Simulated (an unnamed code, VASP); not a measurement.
**Rh: VASP beside the unnamed code**

The input INCAR:

```
PREC = Accurate ; ENCUT = 500
EDIFF = 1E-7 ; ISMEAR = 0
SIGMA = 0.1 ; LREAL = F
LASPH = T ; NELM = 120
ALGO = Normal ; ISIF = 3
LWAVE = F ; LCHARG = F
GGA = PS ; IBRION = 2
NSW = 100 ; EDIFFG = -0.002
GGA_COMPAT = F ; NELMIN = 4
```

KPOINTS

```
Automatic mesh
0
Gamma
  20 20 20
```

Contents of POSCAR:

```
Rh
1.0
   -1.5110298079      1.5110298079      1.5110298079
    1.5110298079     -1.5110298079      1.5110298079
    1.5110298079      1.5110298079     -1.5110298079
Rh
1
Direct
    0.0000000000      0.0000000000      0.0000000000
```

Input for the unnamed code:

```yaml
crystal:
  lattice:
    - [-1.5110298079, 1.5110298079, 1.5110298079]
    - [1.5110298079, -1.5110298079, 1.5110298079]
    - [1.5110298079, 1.5110298079, -1.5110298079]
  atoms:
    - { symbol: Rh, position: [0.0, 0.0, 0.0] }
basis:
  ecutwfc: 420
kpoints:
  mp_grid: { grid: [20, 20, 20] }
hamiltonian:
  xc: pbesol
  pseudopotentials: { kind: paw, paw: { folder: soft_1 } }
scf:
  occupations: { method: gaussian, width: 0.1 }
output:
  forces: true
  stress: true
  eigenvalues: true
  write_density: true
  write_potential: true
  elf: true
  volumetric_format: npy
relax:
  adjacent_minimum: "off"
  f_tol: 0.002
  max_steps: 80
  cell: { stress_tol: 0.02 }
```

Alike in both runs: task relaxation of cell and atoms; functional PBEsol; k mesh 20 × 20 × 20; occupations gaussian, width 0.1 eV; no spin polarisation.

|  | VASP | unnamed code |
| --- | --- | --- |
| version | VASP 6.6.1 | unnamed code |
| potentials or method | VASP PAW PBE potentials, release 64 (Rh_pv) | scalar-relativistic, plane waves, PAW |
| plane-wave cutoff (eV) | 500 | 420 |
| valence electrons in the cell | 15 | 17 |

|  | VASP | unnamed code | unnamed code less VASP |
| --- | --- | --- | --- |
| gap on the k mesh at the Fermi level, each at its own relaxed structure (eV) | none | none | - |
| relaxed volume (Å³/atom) | 13.89 | 13.89 | +0.002 |
| relaxed length of the cell vector where the two differ most in proportion (Å) | 2.623 | 2.623 | +0.0001 |

VASP's potentials were made for PBE, not for PBEsol, and the unnamed code warns of the same on its side. A gap of «none» marks a metal or a gap that the smearing closes. VASP's potentials hold 15 valence electrons a cell and the unnamed code's 17, so a difference there can come from the potentials and not from the codes.

Run times:

- unnamed code: 6.9 s of wall time on 2 threads of an Intel Xeon Platinum 8259CL (Skylake/Cascade Lake), started by `dft run input.yaml --threads 2 --pin off --max-ram 5120MiB --backend cpu --events-out ev --progress --plain --runs-dir out`.

Each time is that of a single run on a shared host, so it is rough. The unnamed code's time covers its whole relaxation, of 4 steps. The unnamed code was a development build. These times show the scale of the cost.
